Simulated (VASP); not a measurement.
# RaSi2 (P6/mmm) in VASP: a series of runs, part 2 of 2

VASP 6.6.1. Earlier steps stand in the parts before.

## Step 3: Relaxation of shape and atoms at fixed volume, PBEsol (26.13 Å³/atom)

This run uses another cell than the first one, of 26.13 Å³/atom.

INCAR

```
ALGO = Normal
EDIFF = 1E-7
EDIFFG = -0.04
ENCUT = 500
GGA = PS
GGA_COMPAT = False
IBRION = 2
ISIF = 4
ISMEAR = 0
LASPH = True
LCHARG = False
LREAL = False
LWAVE = False
NELM = 120
NELMIN = 4
NSW = 60
PREC = Accurate
SIGMA = 0.05
```

KPOINTS

```
k-points
0
Gamma
  4 4 4
```

POSCAR

```
RaSi2
1.0
    4.1909703921      0.0000000000      0.0000000000
   -2.0954851961      3.6294868261      0.0000000000
    0.0000000000      0.0000000000      5.1527228746
Ra Si
1 2
Direct
    0.0000000000      0.0000000000      0.0000000000
    0.3333333333      0.6666666667      0.5000000000
    0.6666666667      0.3333333333      0.5000000000
```

Potentials or basis: VASP PAW PBE potentials, release 64 (Ra_sv, Si).

Launch:

```sh
$ cat potpaw_PBE.64/Ra_sv/POTCAR potpaw_PBE.64/Si/POTCAR > POTCAR
$ mpirun -np 1 vasp_std > vasp.out
```

OUTCAR:

```text
EDIFF = 1E-7
   EDIFFG = -0.04
   ENCUT = 500
   GGA = PS
   IBRION = 2
   ISIF = 4
   ISMEAR = 0
   LASPH = True
   LREAL = False
   NELM = 120
   NELMIN = 4
   NSW = 60
   PREC = Accurate

 ion  position               nearest neighbor table
   1  0.000  0.000  0.000-
   2  0.333  0.667  0.500-   3 2.42   3 2.42   3 2.42
   3  0.667  0.333  0.500-   2 2.42   2 2.42   2 2.42

  LATTYP: Found a hexagonal cell.
 ALAT       =     4.1909703921
 C/A-ratio  =     1.2294820513

  Lattice vectors:

 A1 = (   4.1909703921,   0.0000000000,   0.0000000000)
 A2 = (  -2.0954851961,   3.6294868261,   0.0000000000)
 A3 = (   0.0000000000,   0.0000000000,   5.1527228746)

Analysis of symmetry for initial positions (statically):
=====================================================================
 Subroutine PRICEL returns:
 Original cell was already a primitive cell.

 Routine SETGRP: Setting up the symmetry group for a
 hexagonal supercell.

 Subroutine GETGRP returns: Found 24 space group operations
 (whereof 24 operations were pure point group operations)
 out of a pool of 24 trial point group operations.

The static configuration has the point symmetry D_6h.

Analysis of symmetry for dynamics (positions and initial velocities):
=====================================================================
 Subroutine PRICEL returns:
 Original cell was already a primitive cell.

 Routine SETGRP: Setting up the symmetry group for a
 hexagonal supercell.

 Subroutine GETGRP returns: Found 24 space group operations
 (whereof 24 operations were pure point group operations)
 out of a pool of 24 trial point group operations.

The dynamic configuration has the point symmetry D_6h.

 Subroutine INISYM returns: Found 24 space group operations
 (whereof 24 operations are pure point group operations),
 and found     1 'primitive' translations

----------------------------------------------------------------------------------------

                                     Primitive cell

  volume of cell :      78.3784

  direct lattice vectors                    reciprocal lattice vectors
     4.190970392  0.000000000  0.000000000     0.238608223  0.137760522  0.000000000
    -2.095485196  3.629486826  0.000000000     0.000000000  0.275521044  0.000000000
     0.000000000  0.000000000  5.152722875     0.000000000  0.000000000  0.194072149

  length of vectors
     4.190970392  4.190970392  5.152722875     0.275521044  0.275521044  0.194072149

  position of ions in fractional coordinates (direct lattice)
     0.000000000  0.000000000  0.000000000
     0.333333333  0.666666667  0.500000000
     0.666666667  0.333333333  0.500000000

  ion indices of the primitive-cell ions
   primitive index   ion index
                 1           1
                 2           2
                 3           3

----------------------------------------------------------------------------------------

 KPOINTS: k-points

Automatic generation of k-mesh.
 Grid dimensions read from file:
 generate k-points for:    4    4    4
[... 33 lines left out ...]
   k-points           NKPTS =     12   k-points in BZ     NKDIM =     12   number of bands    NBANDS=     13
   number of dos      NEDOS =    301   number of ions     NIONS =      3
   total plane-waves  NPLWV =  40960
   dimension x,y,z NGX =    32 NGY =   32 NGZ =   40
   dimension x,y,z NGXF=    64 NGYF=   64 NGZF=   80
   ions per type =               1   2
   NGX,Y,Z   is equivalent  to a cutoff of  12.69, 12.69, 12.91 a.u.
   NGXF,Y,Z  is equivalent  to a cutoff of  25.39, 25.39, 25.81 a.u.
 SYSTEM =  unknown system
   PREC   = accura    normal or accurate (medium, high low for compatibility)
   ISTART =      0    job   : 0-new  1-cont  2-samecut
   ICHARG =      2    charge: 1-file 2-atom 10-const
   ISPIN  =      1    spin polarized calculation?
   LNONCOLLINEAR =      F non collinear calculations
   LSORBIT =      F    spin-orbit coupling
   LASPH  =      T    aspherical Exc in radial PAW
   ENCUT  =  500.0 eV  36.75 Ry    6.06 a.u.   7.64  7.64  9.39*2*pi/ulx,y,z
   NELM   =    120;   NELMIN=  4; NELMDL= -5     # of ELM steps
   EDIFF  = 0.1E-06   stopping-criterion for ELM
   LREAL  =      F    real-space projection
   EDIFFG = -.4E-01   stopping-criterion for IOM
   NSW    =     60    number of steps for IOM
   IBRION =      2    ionic relax: 0-MD 1-quasi-New 2-CG
   NFREE  =      1    steps in history (QN), initial steepest desc. (CG)
   ISIF   =      4    stress and relaxation
   ISYM   =      2    0-nonsym 1-usesym 2-fastsym
   POTIM  = 0.5000    time-step for ionic-motion
   TEBEG  =    0.0;   TEEND  =   0.0 temperature during run
   PSTRESS=    0.0 pullay stress
   NELECT =      18.0000    total number of electrons
   NUPDOWN=      -1.0000    fix difference up-down
   EMIN   =  10.00;   EMAX   =-10.00  energy-range for DOS
   EFERMI =   0.00;   METHOD = LEGACY
   ISMEAR =     0;   SIGMA  =   0.05  broadening in eV -4-tet -1-fermi 0-gaus
   EFERMI_NEDOS =   21; number of points for ismear=-14 and -15
   IALGO  =     38    algorithm
   IMIX   =      4    mixing-type and parameters
     AMIX     =   0.40;   BMIX     =  1.00
     AMIX_MAG =   1.60;   BMIX_MAG =  1.00
  volume/ion in A,a.u.               =      26.13       176.31
  Fermi-wavevector in a.u.,A,eV,Ry     =   1.002536  1.894519 13.674932  1.005079
  Thomas-Fermi vector in A             =   2.135030
   LORBIT       =      0    0 simple, 1 ext, 2 COOP (PROOUT), +10 PAW based schemes
   GGA     = PS    functional components
   LHFCALC =     F    Hartree Fock is set to
   AEXX    =    0.0000 exact exchange contribution
   IVDW    =     0    specifies the selected vdW correction
   LEPSILON=     F    determine dielectric tensor
   LRPA    =     F    only Hartree local field effects (RPA)
 conjugate gradient relaxation of ions
 non-spin polarized calculation
 Gauss-broadening in eV      SIGMA  =   0.05
  energy-cutoff  :      500.00
  volume of cell :       78.38
 maximum number of plane-waves:      2017
 NGX is ok and might be reduce to    32
   NGX = 15   NGY = 15   NGZ = 19

 number of electron      18.0000000 magnetization

 Free energy of the ion-electron system (eV)
  ---------------------------------------------------
  ext. energy  EPLUGINS =         0.00000000
  ---------------------------------------------------
  free energy    TOTEN  =       -14.05358341 eV

  energy without entropy =      -14.05154705  energy(sigma->0) =      -14.05256523

 E-fermi :   5.5875     XC(G=0):  -9.8394

 val. band max:        5.5385573424   @ k =   0.2500  -0.0000   0.2500
 cond. band min:       5.9256132007   @ k =   0.2500  -0.0000   0.5000
 fundamental gap:      0.3870558583
 Fermi energy:         5.5874808226

 k-point     1 :       0.0000    0.0000    0.0000
  band No.  band energies     occupation
      1     -23.6979      2.00000
      2      -5.7985      2.00000
      3      -5.0936      2.00000
      4      -5.0936      2.00000
      5      -4.9122      2.00000
      6       3.7098      2.00000
      7       3.7098      2.00000
      8       4.0546      2.00000
      9       4.9355      2.00000
     10       5.1182      2.00000
     11       7.6758      0.00000
     12       7.6758      0.00000
     13      10.0425      0.00000
[... 162 lines left out ...]
  band No.  band energies     occupation
      1     -23.6302      2.00000
      2      -6.0386      2.00000
      3      -5.8641      2.00000
      4      -5.5896      2.00000
      5      -2.9172      2.00000
      6      -1.1694      2.00000
      7       2.2876      2.00000
      8       4.3002      2.00000
      9       5.2413      2.00000
     10       8.0664      0.00000
     11       8.7874      0.00000
     12       9.0027      0.00000
     13       9.8407      0.00000

------------------------ aborting loop because EDIFF is reached ----------------------------------------

  FORCE on cell =-STRESS in cart. coord.  units (eV):
  Direction    XX          YY          ZZ          XY          YZ          ZX
  --------------------------------------------------------------------------------------
  -------------------------------------------------------------------------------------
  Total       -0.2097507     -0.2097507     -0.1679694      0.0000000     -0.0000000     -0.0000000
  in kB       -4.2876302     -4.2876302     -3.4335567      0.0000000     -0.0000000     -0.0000000
  external PRESSURE =      -4.0029390 kB  Pullay stress =       0.0000000 kB

 VOLUME and BASIS-vectors are now :
 -----------------------------------------------------------------------------
  energy-cutoff  :      500.00
  volume of cell :       78.38
      direct lattice vectors                 reciprocal lattice vectors
     4.190970392  0.000000000  0.000000000     0.238608223  0.137760522  0.000000000
    -2.095485196  3.629486826  0.000000000     0.000000000  0.275521044  0.000000000
     0.000000000  0.000000000  5.152722875     0.000000000  0.000000000  0.194072149

 POSITION                                       TOTAL-FORCE (eV/Angst)
 -----------------------------------------------------------------------------------
      0.00000      0.00000      0.00000        -0.000000      0.000000      0.000000
     -0.00000      2.41966      2.57636         0.000000      0.000000     -0.000000
      2.09549      1.20983      2.57636        -0.000000      0.000000      0.000000
 -----------------------------------------------------------------------------------
    total drift:                                0.000000     -0.000000      0.000000

  FREE ENERGIE OF THE ION-ELECTRON SYSTEM (eV)
  ---------------------------------------------------
  free  energy   TOTEN  =       -14.0535834081 eV

  energy  without entropy=      -14.0515470458  energy(sigma->0) =      -14.05256523

 reached required accuracy - stopping structural energy minimisation
```

OSZICAR:

```text
N       E                     dE             d eps       ncg     rms          rms(c)
DAV:   1     0.113635466026E+03    0.11364E+03   -0.71380E+03   312   0.117E+03
DAV:   2    -0.395435497703E+01   -0.11759E+03   -0.11363E+03   460   0.244E+02
DAV:   3    -0.139224807011E+02   -0.99681E+01   -0.97451E+01   407   0.710E+01
DAV:   4    -0.142418325945E+02   -0.31935E+00   -0.31908E+00   434   0.140E+01
DAV:   5    -0.142524042551E+02   -0.10572E-01   -0.10570E-01   515   0.250E+00    0.125E+01
DAV:   6    -0.140966182065E+02    0.15579E+00   -0.24244E-01   377   0.245E+00    0.771E+00
DAV:   7    -0.140578454044E+02    0.38773E-01   -0.26696E-01   410   0.266E+00    0.167E+00
DAV:   8    -0.140541569806E+02    0.36884E-02   -0.50495E-02   392   0.134E+00    0.744E-01
DAV:   9    -0.140539486230E+02    0.20836E-03   -0.30327E-03   397   0.369E-01    0.182E-01
DAV:  10    -0.140535764368E+02    0.37219E-03   -0.16693E-03   382   0.205E-01    0.103E-01
DAV:  11    -0.140535832768E+02   -0.68401E-05   -0.10511E-04   407   0.743E-02    0.174E-02
DAV:  12    -0.140535834216E+02   -0.14474E-06   -0.38006E-06   516   0.154E-02    0.376E-02
DAV:  13    -0.140535834081E+02    0.13458E-07   -0.39412E-07   407   0.448E-03
   1 F= -.14053583E+02 E0= -.14052565E+02  d E =-.140536E+02
```

CONTCAR:

```text
RaSi2
   1.00000000000000
     4.1909703920999997    0.0000000000000000    0.0000000000000000
    -2.0954851960999998    3.6294868261000000    0.0000000000000000
     0.0000000000000000    0.0000000000000000    5.1527228746000002
  Ra              Si
     1     2
Direct
     0.0000000000000000    0.0000000000000000    0.0000000000000000
     0.3333333332999970    0.6666666667000030    0.5000000000000000
     0.6666666667000030    0.3333333332999970    0.5000000000000000

  0.00000000E+00  0.00000000E+00  0.00000000E+00
  0.00000000E+00  0.00000000E+00  0.00000000E+00
  0.00000000E+00  0.00000000E+00  0.00000000E+00
```

Run time: 10 s. Hardware: 1 thread of Intel Xeon Platinum 8559C (Emerald Rapids), shared host; peak memory 0.2 GiB.

Results:

```
Free energy             : -14.0536 eV
Pressure after relaxing : -0.4 GPa
Band gap on the k mesh  : zero (bands 9 and 10 overlap by 0.81 eV)
```

Stress tensor (GPa, compression positive):
```
-0.43  0.00  0.00
 0.00 -0.43  0.00
 0.00  0.00 -0.34
```

Final structure:
```xyz
3
Lattice="4.1910 0.0000 0.0000 -2.0955 3.6295 0.0000 0.0000 0.0000 5.1527" Properties=species:S:1:pos:R:3 pbc="T T T"
Ra    0.0000    0.0000    0.0000
Si    0.0000    2.4197    2.5764
Si    2.0955    1.2098    2.5764
```

Caveat: the k points lie up to 0.43 Å⁻¹ apart in the final cell, too coarse for converged energies and pressures of a metal; the PAW data sets were made with another functional, which shifts forces and pressure a little; spin-orbit coupling is left out, which moves the levels of the heavy elements.

## Step 4: Relaxation of shape and atoms at fixed volume, PBEsol (27.50 Å³/atom)

This run uses another cell than the first one, of 27.50 Å³/atom.

INCAR

```
PREC = Accurate
ENCUT = 500
EDIFF = 1E-7
ISMEAR = 0
SIGMA = 0.05
LREAL = False
LASPH = True
NELM = 120
ALGO = Normal
ISIF = 4
LWAVE = False
LCHARG = False
GGA = PS
IBRION = 2
NSW = 60
EDIFFG = -0.04
GGA_COMPAT = False
NELMIN = 4
```

KPOINTS

```
regular mesh
0
Gamma
  4 4 4
```

POSCAR

```
RaSi2
1.0
    4.2632427050      0.0000000000      0.0000000000
   -2.1316213525      3.6920764851      0.0000000000
    0.0000000000      0.0000000000      5.2415803861
Ra Si
1 2
Direct
    0.0000000000      0.0000000000      0.0000000000
    0.3333333333      0.6666666667      0.5000000000
    0.6666666667      0.3333333333      0.5000000000
```

Launch:

```sh
$ cat potpaw_PBE.64/Ra_sv/POTCAR potpaw_PBE.64/Si/POTCAR > POTCAR
$ mpirun -np 1 vasp_std > vasp.out
```

Wall time 10 s (1 thread of Intel Xeon Platinum 8559C (Emerald Rapids), shared host); peak memory 0.2 GiB.

It converged, with:

```yaml
Free_energy: -14.0099 eV
Pressure_after_relaxing: -2.9 GPa
Band_gap_on_the_k_mesh: zero (bands 9 and 10 overlap by 0.82 eV)
```

Stress tensor (GPa, compression positive):
```
-2.95  0.00  0.00
 0.00 -2.95  0.00
 0.00  0.00 -2.77
```

Final structure:
```
CELL_PARAMETERS angstrom
4.26324 0.00000 0.00000
-2.13162 3.69208 0.00000
0.00000 0.00000 5.24158
ATOMIC_POSITIONS crystal
Ra 0.00000 0.00000 0.00000
Si 0.33333 0.66667 0.50000
Si 0.66667 0.33333 0.50000
```

Levels at points of the mesh, in eV from the Fermi level:
```csv
k point,band 7,band 8,band 9,band 10,band 11,band 12
"(0.00, 0.00, 0.00)",-1.83,-1.60,-0.96,-0.48,2.05,2.05
"(0.50, 0.00, 0.00)",-2.61,-2.12,-0.90,0.61,1.83,3.20
"(0.00, 0.00, 0.50)",-1.68,-1.68,-0.73,1.16,1.16,2.21
"(0.50, 0.00, 0.50)",-3.01,-1.53,-0.68,0.36,3.47,4.14
```

Caveat: the k points lie up to 0.43 Å⁻¹ apart in the final cell, too coarse for converged energies and pressures of a metal; the PAW data sets were made with another functional, which shifts forces and pressure a little; spin-orbit coupling is left out, which moves the levels of the heavy elements.

## Step 5: Summary

| cell | gap on the mesh (eV) | pressure (GPa) | relaxed volume (Å³/atom) |
| --- | --- | --- | --- |
| relaxed from a = 4.180, b = 4.180, c = 5.139 Å, angles 90.0, 90.0, 120.0°, 3 atoms | none | 0.1 | 25.92 |
| relaxed from a = 4.191, b = 4.191, c = 5.153 Å, angles 90.0, 90.0, 120.0°, 3 atoms | none | -0.4 | 26.13 |
| relaxed from a = 4.263, b = 4.263, c = 5.242 Å, angles 90.0, 90.0, 120.0°, 3 atoms | none | -2.9 | - |

Alike in all rows: task relaxation of shape and atoms at fixed volume; level PBEsol; potentials or basis VASP PAW PBE potentials, release 64 (Ra_sv, Si); no spin polarisation; k mesh 4 × 4 × 4; cutoff (eV) 500; smearing gaussian 0.05 eV.

Caveats: all runs use coarse meshes; the PAW data sets were made with another functional, which shifts forces and pressure a little; spin-orbit coupling is left out, which moves the levels of the heavy elements.

Total energies depend on the potentials used, so only differences within one code and one set of settings carry meaning.

The gap in the log of VASP goes by the Fermi energy; the results here count the filled bands.